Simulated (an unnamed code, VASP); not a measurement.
**Li2O in VASP and in the unnamed code**

INCAR

```
ALGO = Normal
EDIFF = 1E-6
ENCUT = 750
GGA_COMPAT = False
ISIF = 2
ISMEAR = 0
LASPH = True
LCHARG = True
LELF = True
LREAL = False
LVHAR = True
LWAVE = False
NBANDS = 13
NELM = 120
PREC = Accurate
SIGMA = 0.05
```

The input KPOINTS:

```
k-points
0
Gamma
  10 10 10
```

File POSCAR:

```
Li2O
1.0
    0.0000000000      2.2467441969      2.2467441969
    2.2467441969      0.0000000000      2.2467441969
    2.2467441969      2.2467441969      0.0000000000
Li O
2 1
Direct
    0.2604150709      0.2395849291      0.2395849291
    0.7604150709      0.7395849291      0.7395849291
   -0.0090356387      0.0090356387      0.0090356387
```

Input for the unnamed code:

```yaml
crystal:
  lattice:
    - [0.0, 2.2467441969, 2.2467441969]
    - [2.2467441969, 0.0, 2.2467441969]
    - [2.2467441969, 2.2467441969, 0.0]
  atoms:
    - { symbol: Li, position: [0.2604150709, 0.2395849291, 0.2395849291] }
    - { symbol: Li, position: [0.7604150709, 0.7395849291, 0.7395849291] }
    - { symbol: O, position: [-0.0090356387, 0.0090356387, 0.0090356387] }
basis:
  ecutwfc: 520.0
kpoints:
  mp_grid: { grid: [10, 10, 10] }
hamiltonian:
  xc: lda
  pseudopotentials: { kind: paw }
scf:
  occupations: { method: gaussian, width: 0.05 }
output:
  forces: true
  stress: true
  eigenvalues: true
```

Change from the starting cell: mode 4 frozen in at -0.047 Å, equal normal strain along x, y and z +0.0000.

Alike in both runs: task single point; functional LDA; k mesh 10 × 10 × 10; occupations gaussian, width 0.05 eV; no spin polarisation.

|  | VASP | unnamed code |
| --- | --- | --- |
| version | VASP 6.6.1 | unnamed code |
| potentials or method | VASP PAW LDA potentials, release 64 (Li_sv, O), cutoff 750 eV | scalar-relativistic, plane waves, PAW |
| valence electrons in the cell | 12 | 12 |

```tsv
	VASP	unnamed code	unnamed code less VASP
gap on the k mesh at the Fermi level (eV)	4.92	4.93	+0.010
least direct gap on the mesh (eV)	5.86	5.86	-0.006
pressure (GPa)	0.2	0.5	+0.30
traceless stress, the component that is largest in VASP (GPa)	-0.31	-0.30	+0.009
rms of the force components (eV/Å)	0.226	0.223	-0.0031
```

LDA's correlation is that of Perdew and Zunger in VASP and of Perdew and Wang (1992) in the unnamed code. Atom by atom the forces differ by 0.003 eV/Å (rms over components).

How long it took:

- unnamed code: 4.5 s of wall time on 1 thread of an Arm Neoverse N1, started by `dft run input.yaml --threads 1 --pin off --max-ram 2048MiB --backend cpu --events-out ev --progress --plain --runs-dir out`.

Each run was timed once on a shared host, so it is rough. A time includes anything else that the run computed. The unnamed code was a development build.
